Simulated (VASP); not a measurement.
# LaGeRh (P1) in VASP: single point with PBE

Aim: the single point of LaGeRh with PBE.

Everything below comes from runs of VASP 6.6.1. Logs are shortened: lines on timing, memory, paths and dates and some standing lists are left out, and cuts for length are marked.

**1. The cell of the first run**

The typed cell holds 3 atoms: a = 4.936 Å, b = 4.597 Å, c = 4.779 Å, α = 60.67°, β = 59.61°, γ = 61.71°.

**2. Single point, PBE, non-collinear spin, zero start, spin-orbit coupling**

INCAR reads:

```
  ALGO = Normal
  EDIFF = 1E-6
  ENCUT = 500
  GGA = PE
  GGA_COMPAT = F
  ISIF = 2
  ISMEAR = -1
  LASPH = T
  LCHARG = F
  LMAXMIX = 6
  LORBIT = 11
  LORBMOM = T
  LREAL = F
  LSORBIT = T
  LWAVE = F
  MAGMOM = 0 0 0 0 0 0 0 0 0
  NBANDS = 53
  NELM = 200
  PREC = Accurate
  SIGMA = 0.15
```

KPOINTS reads:

```
Automatic mesh
0
Gamma
  2 2 2
  0.5 0.5 0.5
```

POSCAR reads:

```
LaGeRh
1.0
   -3.5742131800     -0.1232184200      3.4013432500
   -0.0281736300      3.2512683000      3.2499512000
   -3.4636909700      3.2921391400     -0.0126962100
La Rh Ge
1 1 1
Direct
    0.7483960000      0.2568560000      0.0264990000
    1.2031060000      0.5978210000      0.4314980000
    1.3076280000      0.7986240000      0.7041170000
```

Potentials or basis: VASP PAW PBE potentials, release 64 (La, Rh_pv, Ge_d).

Started as:

```sh
$ cat potpaw_PBE.64/La/POTCAR potpaw_PBE.64/Rh_pv/POTCAR potpaw_PBE.64/Ge_d/POTCAR > POTCAR
$ mpirun -np 1 vasp_ncl > vasp.out
```

OUTCAR:

```text
EDIFF = 1E-6
   ENCUT = 500
   GGA = PE
   ISIF = 2
   ISMEAR = -1
   LASPH = T
   LORBIT = 11
   LREAL = F
   LSORBIT = T
   NELM = 200
   PREC = Accurate

 ion  position               nearest neighbor table
   1  0.748  0.257  0.026-   2 2.67   3 2.79   3 2.79   2 2.84   2 3.19   3 3.19
   2  0.203  0.598  0.431-   3 2.26   1 2.67   1 2.84   3 2.95   3 3.11   1 3.19
   3  0.308  0.799  0.704-   2 2.26   1 2.79   1 2.79   2 2.95   2 3.11   1 3.19

  LATTYP: Found a triclinic cell.
 ALAT       =     4.7786500653
 B/A-ratio  =     0.9620170462
 C/A-ratio  =     1.0108247191
 COS(alpha) =     0.0002552613
 COS(beta)  =     0.4724044547
 COS(gamma) =     0.4897980374

  Lattice vectors:

 A1 = (  -3.4636909700,   3.2921391400,  -0.0126962100)
 A2 = (  -0.0281736300,   3.2512683000,   3.2499512000)
 A3 = (   0.1105222100,   3.4153575600,  -3.4140394600)

Analysis of symmetry for initial positions (statically):
=====================================================================
 Subroutine PRICEL returns:
 Original cell was already a primitive cell.

 Routine SETGRP: Setting up the symmetry group for a
 triclinic supercell.

 Subroutine GETGRP returns: Found  1 space group operations
 (whereof  1 operations were pure point group operations)
 out of a pool of  2 trial point group operations.

The static configuration has the point symmetry C_1 .

Analysis of symmetry for dynamics (positions and initial velocities):
=====================================================================
 Subroutine PRICEL returns:
 Original cell was already a primitive cell.

 Routine SETGRP: Setting up the symmetry group for a
 triclinic supercell.

 Subroutine GETGRP returns: Found  1 space group operations
 (whereof  1 operations were pure point group operations)
 out of a pool of  2 trial point group operations.

The dynamic configuration has the point symmetry C_1 .

Analysis of structural, dynamic, and magnetic symmetry:
=====================================================================
 Subroutine PRICEL returns:
 Original cell was already a primitive cell.

 Routine SETGRP: Setting up the symmetry group for a
 triclinic supercell.
[... 612 lines left out ...]
     -2.23736      3.33920      2.62824         1.736343     -1.211351     -0.515311
     -3.56087      4.87669      3.63290        -0.311330      0.436210      0.960284
 -----------------------------------------------------------------------------------
    total drift:                               -0.000027      0.000407     -0.000224

  FREE ENERGIE OF THE ION-ELECTRON SYSTEM (eV)
  ---------------------------------------------------
  free  energy   TOTEN  =       -17.5298574822 eV

  energy  without entropy=      -17.3793821460  energy(sigma->0) =      -17.45461981

 orbital moment (x)

 # of ion     p       d       f       tot
 ------------------------------------------------
  1        -0.000   0.000  -0.000  -0.000
  2         0.000  -0.000   0.000  -0.000
  3         0.000   0.000   0.000   0.000
 ------------------------------------------------
            0.000  -0.000  -0.000  -0.000

 orbital moment (y)

 # of ion     p       d       f       tot
 ------------------------------------------------
  1         0.000  -0.000   0.000   0.000
  2        -0.000   0.000   0.000   0.000
  3         0.000  -0.000   0.000  -0.000
 ------------------------------------------------
            0.000   0.000   0.000   0.000

 orbital moment (z)

 # of ion     p       d       f       tot
 ------------------------------------------------
  1         0.000   0.000  -0.000  -0.000
  2         0.000  -0.000   0.000  -0.000
  3        -0.000  -0.000   0.000  -0.000
 ------------------------------------------------
            0.000  -0.000  -0.000  -0.000

 Spin-Orbit-Coupling matrix elements

 Ion:    1  E_soc:     -0.5993888
 l=   1
     0.0000000    -0.0989332    -0.0983225
    -0.0989332     0.0000000    -0.0977554
    -0.0983225    -0.0977554     0.0000000
 l=   2
     0.0000000    -0.0001712     0.0000000    -0.0001542    -0.0013423
    -0.0001712     0.0000000    -0.0008561    -0.0001907    -0.0003933
     0.0000000    -0.0008561     0.0000000    -0.0007071     0.0000000
    -0.0001542    -0.0001907    -0.0007071     0.0000000    -0.0002434
    -0.0013423    -0.0003933     0.0000000    -0.0002434     0.0000000
 l=   3
     0.0000000    -0.0000185     0.0000000     0.0000000     0.0000000    -0.0000227    -0.0001422
    -0.0000185     0.0000000    -0.0000305     0.0000000    -0.0000303    -0.0000464    -0.0000206
     0.0000000    -0.0000305     0.0000000    -0.0001188    -0.0000124    -0.0000538     0.0000000
     0.0000000     0.0000000    -0.0001188     0.0000000    -0.0000822     0.0000000     0.0000000
[... 29 lines left out ...]
 l=   2
     0.0000000    -0.0001917     0.0000000    -0.0001935    -0.0007707
    -0.0001917     0.0000000    -0.0005705    -0.0001936    -0.0001919
     0.0000000    -0.0005705     0.0000000    -0.0005708     0.0000000
    -0.0001935    -0.0001936    -0.0005708     0.0000000    -0.0001905
    -0.0007707    -0.0001919     0.0000000    -0.0001905     0.0000000
 l=   3
     0.0000000     0.0000000     0.0000000     0.0000000     0.0000000     0.0000000     0.0000000
     0.0000000     0.0000000     0.0000000     0.0000000     0.0000000     0.0000000     0.0000000
     0.0000000     0.0000000     0.0000000     0.0000000     0.0000000     0.0000000     0.0000000
     0.0000000     0.0000000     0.0000000     0.0000000     0.0000000     0.0000000     0.0000000
     0.0000000     0.0000000     0.0000000     0.0000000     0.0000000     0.0000000     0.0000000
     0.0000000     0.0000000     0.0000000     0.0000000     0.0000000     0.0000000     0.0000000
     0.0000000     0.0000000     0.0000000     0.0000000     0.0000000     0.0000000     0.0000000

 total charge

# of ion       s       p       d       f       tot
--------------------------------------------------
    1        2.039   5.609   0.882   0.190   8.721
    2        0.424   6.149   7.363   0.000  13.937
    3        1.213   1.178  10.033   0.000  12.424
--------------------------------------------------
tot          3.676  12.936  18.279   0.190  35.081

 magnetization (x)

# of ion       s       p       d       f       tot
--------------------------------------------------
    1        0.000  -0.000  -0.000   0.000   0.000
    2       -0.000  -0.000  -0.000   0.000  -0.000
    3        0.000   0.000   0.000   0.000   0.000
--------------------------------------------------
tot          0.000  -0.000  -0.000   0.000   0.000

 magnetization (y)

# of ion       s       p       d       f       tot
--------------------------------------------------
    1        0.000   0.000  -0.000  -0.000  -0.000
    2       -0.000  -0.000   0.000   0.000   0.000
    3        0.000   0.000   0.000   0.000   0.000
--------------------------------------------------
tot          0.000   0.000   0.000  -0.000   0.000

 magnetization (z)

# of ion       s       p       d       f       tot
--------------------------------------------------
    1        0.000  -0.000  -0.000   0.000   0.000
    2        0.000  -0.000  -0.000   0.000   0.000
    3       -0.000  -0.000  -0.000   0.000  -0.000
--------------------------------------------------
tot          0.000  -0.000  -0.000   0.000   0.000
```

Run time: 1.9 min. Hardware: 1 thread of Intel Xeon 8481C, shared host; peak memory 0.41 GiB.

Results:

```
Free energy                                           : -17.5299 eV
Pressure                                              : 5.5 GPa
Largest force                                         : 2.179 eV/Å
Net moment                                            : 0.00 μB per cell
Valence electrons inside the program's atomic spheres : La 8.72; Rh 13.94; Ge 12.42
```

Forces on the atoms (eV/Å):
```
La  -1.425  0.775 -0.445
Rh   1.736 -1.211 -0.515
Ge  -0.311  0.436  0.960
```

Stress tensor (GPa, compression positive):
```
 6.70  4.10 -2.23
 4.10 11.72 -1.46
-2.23 -1.46 -1.78
```

Moments on the atoms (μB; x, y, z):
```
La  0.00 0.00 0.00
Rh  0.00 0.00 0.00
Ge  0.00 0.00 0.00
```

Caveat: the k points lie up to 0.82 Å⁻¹ apart, too coarse for converged energies, forces and pressures; forces of over 1 eV/Å act on the atoms, so gaps and moduli don't describe the material at rest.
